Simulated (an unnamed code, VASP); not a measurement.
# SnS2: VASP beside the unnamed code

INCAR

```
PREC = Accurate ; ENCUT = 450
EDIFF = 1E-7 ; ISMEAR = 0
SIGMA = 0.05 ; LREAL = F
LASPH = T ; NELM = 120
ALGO = Normal ; ISIF = 2
LWAVE = F ; LCHARG = F
LDIPOL = T ; IDIPOL = 3
DIPOL = 0.5 0.5 0.500 ; GGA = PS
IBRION = 2 ; NSW = 80
EDIFFG = -0.02 ; GGA_COMPAT = F
NELMIN = 4 ; NELMDL = -8
KPAR = 4
```

KPOINTS

```
regular mesh
0
Gamma
  9 9 1
```

File POSCAR:

```
SnS2
1.0
    3.6513143057      0.0000000000      0.0000000000
   -1.8256571528      3.1621309459      0.0000000000
    0.0000000000      0.0000000000     30.0654175059
S Sn
6 3
Direct
    0.3333333333      0.6666666667      0.2494560403
    0.6666666667      0.3333333333      0.3474949147
    0.3333333333      0.6666666667      0.4509805628
    0.6666666667      0.3333333333      0.5490194372
    0.3333333333      0.6666666667      0.6525050853
    0.6666666667      0.3333333333      0.7505439597
    0.0000000000      0.0000000000      0.2984754775
    0.0000000000      0.0000000000      0.5000000000
    0.0000000000      0.0000000000      0.7015245225
```

Input for the unnamed code:

```yaml
crystal:
  lattice:
    - [3.6513143057, 0.0, 0.0]
    - [-1.8256571528, 3.1621309459, 0.0]
    - [0.0, 0.0, 30.0654175059]
  atoms:
    - { symbol: S, position: [0.3333333333, 0.6666666667, 0.2494560403] }
    - { symbol: Sn, position: [0.0, 0.0, 0.2984754775] }
    - { symbol: S, position: [0.6666666667, 0.3333333333, 0.3474949147] }
    - { symbol: S, position: [0.3333333333, 0.6666666667, 0.4509805628] }
    - { symbol: Sn, position: [0.0, 0.0, 0.5] }
    - { symbol: S, position: [0.6666666667, 0.3333333333, 0.5490194372] }
    - { symbol: S, position: [0.3333333333, 0.6666666667, 0.6525050853] }
    - { symbol: Sn, position: [0.0, 0.0, 0.7015245225] }
    - { symbol: S, position: [0.6666666667, 0.3333333333, 0.7505439597] }
basis:
  ecutwfc: 420
kpoints:
  mp_grid: { grid: [9, 9, 1] }
hamiltonian:
  xc: pbesol
scf:
  occupations: { method: gaussian, width: 0.05 }
output:
  forces: true
  eigenvalues: true
  write_density: true
  write_potential: true
  elf: true
  volumetric_format: npy
relax:
  adjacent_minimum: "off"
  f_tol: 0.02
  max_steps: 60
efield:
  axis: 3
  dipole_correction: true
  ramp_width: 0.04
```

Alike in both runs: task relaxation of the atoms; functional PBEsol; k mesh 9 × 9 × 1; occupations gaussian, width 0.05 eV; no spin polarisation.

```csv
,VASP,unnamed code
version,VASP 6.6.1,unnamed code
potentials or method,"VASP PAW PBE potentials, release 64 (S, Sn_d)","scalar-relativistic, plane waves, PAW"
plane-wave cutoff (eV),450,420
valence electrons in the cell,78,78
```

```tsv
	VASP	unnamed code	unnamed code less VASP
gap on the k mesh at the Fermi level, each at its own relaxed structure (eV)	1.51	1.51	0.000
```

VASP's potentials were made for PBE, not for PBEsol. The unnamed code's warnings: xc potential rough in thin density.

Noted on VASP's run: the relaxation stopped at its first step, so nothing moved.

How long it took:

|  | VASP | unnamed code |
| --- | --- | --- |
| wall time | not given | 25 s |
| run on | 4 cores (one MPI rank each) | 1 thread |
| processor | Intel Xeon Platinum 8488C (Sapphire Rapids) | Intel Xeon 6975P-C (Granite Rapids) |
| launch command | `mpirun -np 4 vasp_std > vasp.out` | `dft run input.yaml --threads 1 --pin off --max-ram 2560MiB --backend cpu --events-out ev --progress --plain --runs-dir out` |

Each run was timed once on a host shared with other jobs, which can slow it. The unnamed code's time covers its whole relaxation, of 2 steps. The unnamed code was a development build. These times show the scale of the cost.
